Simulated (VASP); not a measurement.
# Na3TlS3 (R3m) in VASP: single point with r2SCAN+rVV10

Aim: the single point of Na3TlS3 with r2SCAN+rVV10.

Program: VASP 6.6.1. These are calculated values, not measurements. Logs are shortened: lines on timing, memory, paths and dates and some standing lists are left out, and cuts for length are marked.

## Step 1: The cell of the first run

The structure is trigonal, space group R3m (No. 160). The conventional cell has a = 12.050 Å, b = 12.050 Å, c = 4.649 Å, α = 90.00°, β = 90.00°, γ = 120.00°. Within 3.6 Å of Na (site symmetry m) lie 4 S at 2.71 to 2.93 Å and 1 Tl at 3.29 Å. Tl (site symmetry 3m) has 3 S at 2.43 Å and 3 Na at 3.29 Å within 3.3 Å. Within 3.2 Å of S (site symmetry m) lie 1 Tl at 2.43 Å and 4 Na at 2.71 to 2.93 Å.

## Step 2: Single point, r2SCAN+rVV10

The input, POSCAR:

```
Na3TlS3
1.0
    6.0249468585      3.4785046906      1.5496877079
   -6.0249468585      3.4785046906      1.5496877079
    0.0000000000     -6.9570093812      1.5496877079
Na Tl S
3 1 3
Direct
    0.5771516657      0.5771516657      0.0252310518
    0.5771516657      0.0252310518      0.5771516657
    0.0252310518      0.5771516657      0.5771516657
    0.9495947376      0.9495947376      0.9495947376
    0.6584027885      1.0059835552      1.0059835552
    1.0059835552      1.0059835552      0.6584027885
    1.0059835552      0.6584027885      1.0059835552
```

The input, INCAR.step1:

```
PREC = Accurate
ENCUT = 550
ISMEAR = -1
SIGMA = 0.03
LREAL = False
LASPH = True
NELM = 120
NBANDS = 35
GGA = PE
ALGO = Normal
EDIFF = 1E-5
LWAVE = True
LCHARG = False
GGA_COMPAT = False
```

The input, INCAR.step2:

```
PREC = Accurate
ENCUT = 550
EDIFF = 1E-6
ISMEAR = -1
SIGMA = 0.03
LREAL = False
LASPH = True
NELM = 120
ALGO = Normal
ISIF = 2
LWAVE = False
LCHARG = False
METAGGA = R2SCAN
LMIXTAU = True
LUSE_VDW = True
IVDW_NL = 2
BPARAM = 11.95
CPARAM = 0.0093
NBANDS = 35
ISTART = 1
GGA_COMPAT = False
```

The input, KPOINTS:

```
regular mesh
0
Gamma
  8 8 8
```

Potentials or basis: VASP PAW PBE potentials, release 64 (Na_pv, Tl_d, S).

On the command line:

```sh
> cat potpaw_PBE.64/Na_pv/POTCAR potpaw_PBE.64/Tl_d/POTCAR potpaw_PBE.64/S/POTCAR > POTCAR
> cp INCAR.step1 INCAR
> mpirun -np 1 vasp_std > vasp.out
> cp INCAR.step2 INCAR
> mpirun -np 1 vasp_std > vasp.out
```

OUTCAR:

```text
PREC = Accurate
   ENCUT = 550
   EDIFF = 1E-6
   ISMEAR = -1
   LREAL = False
   LASPH = True
   NELM = 120
   ISIF = 2
   METAGGA = R2SCAN
   IVDW_NL = 2
   BPARAM = 11.95
   ISTART = 1

 ion  position               nearest neighbor table
   1  0.577  0.577  0.025-   6 2.71   6 2.74   4 3.29
   2  0.577  0.025  0.577-   7 2.71   7 2.74   4 3.29
   3  0.025  0.577  0.577-   5 2.71   5 2.74   4 3.29
   4  0.950  0.950  0.950-   6 2.43   5 2.43   7 2.43   1 3.29   3 3.29   2 3.29
   5  0.658  0.006  0.006-   4 2.43   3 2.71   3 2.74
   6  0.006  0.006  0.658-   4 2.43   1 2.71   1 2.74
   7  0.006  0.658  0.006-   4 2.43   2 2.71   2 2.74

  LATTYP: Found a trigonal (rhomboedric) cell.
 ALAT       =     7.1275179075
 COS(alpha) =    -0.4290907321

  Lattice vectors:

 A1 = (   6.0249468585,   3.4785046906,   1.5496877079)
 A2 = (  -6.0249468585,   3.4785046906,   1.5496877079)
 A3 = (   0.0000000000,  -6.9570093812,   1.5496877079)

Analysis of symmetry for initial positions (statically):
=====================================================================
 Subroutine PRICEL returns:
 Original cell was already a primitive cell.

 Routine SETGRP: Setting up the symmetry group for a
 trigonal (rhombohedral) supercell.

 Subroutine GETGRP returns: Found  6 space group operations
 (whereof  6 operations were pure point group operations)
 out of a pool of 12 trial point group operations.

The static configuration has the point symmetry C_3v.

Analysis of symmetry for dynamics (positions and initial velocities):
=====================================================================
 Subroutine PRICEL returns:
 Original cell was already a primitive cell.

 Routine SETGRP: Setting up the symmetry group for a
 trigonal (rhombohedral) supercell.

 Subroutine GETGRP returns: Found  6 space group operations
 (whereof  6 operations were pure point group operations)
 out of a pool of 12 trial point group operations.

The dynamic configuration has the point symmetry C_3v.

 Subroutine INISYM returns: Found  6 space group operations
 (whereof  6 operations are pure point group operations),
 and found     1 'primitive' translations

----------------------------------------------------------------------------------------

                                     Primitive cell

[... 101 lines left out ...]
   LREAL  =      F    real-space projection
   EDIFFG = 0.1E-04   stopping-criterion for IOM
   NSW    =      0    number of steps for IOM
   IBRION =     -1    ionic relax: 0-MD 1-quasi-New 2-CG
   NFREE  =      0    steps in history (QN), initial steepest desc. (CG)
   ISIF   =      2    stress and relaxation
   ISYM   =      2    0-nonsym 1-usesym 2-fastsym
   POTIM  = 0.5000    time-step for ionic-motion
   TEBEG  =    0.0;   TEEND  =   0.0 temperature during run
   PSTRESS=    0.0 pullay stress
   NELECT =      52.0000    total number of electrons
   NUPDOWN=      -1.0000    fix difference up-down
   EMIN   =  10.00;   EMAX   =-10.00  energy-range for DOS
   EFERMI =   0.00;   METHOD = LEGACY
   ISMEAR =    -1;   SIGMA  =   0.03  broadening in eV -4-tet -1-fermi 0-gaus
   EFERMI_NEDOS =   21; number of points for ismear=-14 and -15
   IALGO  =     38    algorithm
   IMIX   =      4    mixing-type and parameters
     AMIX     =   0.40;   BMIX     =  1.00
     AMIX_MAG =   1.60;   BMIX_MAG =  1.00
  volume/ion in A,a.u.               =      27.84       187.86
  Fermi-wavevector in a.u.,A,eV,Ry     =   1.053971  1.991717 15.114112  1.110856
  Thomas-Fermi vector in A             =   2.189114
   LORBIT       =      0    0 simple, 1 ext, 2 COOP (PROOUT), +10 PAW based schemes
   METAGGA = R2SCAN    functional components
   LHFCALC =     F    Hartree Fock is set to
   AEXX    =    0.0000 exact exchange contribution
   IVDW_NL    =     2    kernel type
   BPARAM     =11.9500
   IVDW    =     0    specifies the selected vdW correction
   LEPSILON=     F    determine dielectric tensor
   LRPA    =     F    only Hartree local field effects (RPA)
 non-spin polarized calculation
  energy-cutoff  :      550.00
  volume of cell :      194.87
 maximum number of plane-waves:      5736
   NGX = 27   NGY = 27   NGZ = 27

 number of electron      52.0000014 magnetization

 Free energy of the ion-electron system (eV)
  ---------------------------------------------------
  ext. energy  EPLUGINS =         0.00000000
  ---------------------------------------------------
  free energy    TOTEN  =       -92.17613809 eV

  energy without entropy =      -92.17613809  energy(sigma->0) =      -92.17613809

 E-fermi :   1.0528     XC(G=0):  -8.2167

 val. band max:        0.3679896292   @ k =   0.0000   0.0000   0.0000
 cond. band min:       2.2865723778   @ k =   0.0000   0.0000   0.0000
 fundamental gap:      1.9185827487
 Fermi energy:         1.0528048112

 k-point     1 :       0.0000    0.0000    0.0000
  band No.  band energies     occupation
      1     -22.8498      2.00000
      2     -22.8498      2.00000
      3     -22.8395      2.00000
      4     -22.8343      2.00000
      5     -22.8208      2.00000
      6     -22.8208      2.00000
[... 901 lines left out ...]
     34       7.7444      0.00000
     35       8.6147      0.00000

 [... further k-points ...]

------------------------ aborting loop because EDIFF is reached ----------------------------------------

  FORCE on cell =-STRESS in cart. coord.  units (eV):
  Direction    XX          YY          ZZ          XY          YZ          ZX
  --------------------------------------------------------------------------------------
  -------------------------------------------------------------------------------------
  Total       -0.1303394     -0.1303394     -0.1275802     -0.0000000      0.0000000      0.0000000
  in kB       -1.0716308     -1.0716308     -1.0489443     -0.0000000      0.0000000      0.0000000
  external PRESSURE =      -1.0640686 kB  Pullay stress =       0.0000000 kB

 VOLUME and BASIS-vectors are now :
 -----------------------------------------------------------------------------
  energy-cutoff  :      550.00
  volume of cell :      194.87
      direct lattice vectors                 reciprocal lattice vectors
     6.024946858  3.478504691  1.549687708     0.082988284  0.047913308  0.215097101
    -6.024946858  3.478504691  1.549687708    -0.082988284  0.047913308  0.215097101
     0.000000000 -6.957009381  1.549687708     0.000000000 -0.095826616  0.215097101

 POSITION                                       TOTAL-FORCE (eV/Angst)
 -----------------------------------------------------------------------------------
      0.00000      3.83972      1.82791        -0.000000      0.035090      0.009414
      3.32529     -1.91986      1.82791         0.030389     -0.017545      0.009414
     -3.32529     -1.91986      1.82791        -0.030389     -0.017545      0.009414
      0.00000      0.00000      4.41473        -0.000000     -0.000000     -0.010022
      3.93079      2.26944      1.03886         0.004965      0.002866     -0.006073
      0.00000     -4.53889      1.03886        -0.000000     -0.005733     -0.006073
     -3.93079      2.26944      1.03886        -0.004965      0.002866     -0.006073
 -----------------------------------------------------------------------------------
    total drift:                               -0.000000     -0.000000      0.010522

  FREE ENERGIE OF THE ION-ELECTRON SYSTEM (eV)
  ---------------------------------------------------
  free  energy   TOTEN  =       -92.1761380868 eV

  energy  without entropy=      -92.1761380868  energy(sigma->0) =      -92.17613809
```

It took 73 min on 1 thread of Intel Xeon 8259CL, shared host; peak memory 1.3 GiB.

What came out:

```
Free energy            : -92.1761 eV
Pressure               : -0.1 GPa
Largest force          : 0.036 eV/Å
Band gap on the k mesh : 1.92 eV
```

Forces on the atoms (eV/Å):
```
Na   0.000  0.035  0.009
Na   0.030 -0.018  0.009
Na  -0.030 -0.018  0.009
Tl   0.000  0.000 -0.010
S    0.005  0.003 -0.006
S    0.000 -0.006 -0.006
S   -0.005  0.003 -0.006
```

Caveat: the PAW data sets were made with another functional, which shifts forces and pressure a little; spin-orbit coupling is left out, which moves the levels of the heavy elements. A k mesh can miss the band edges.
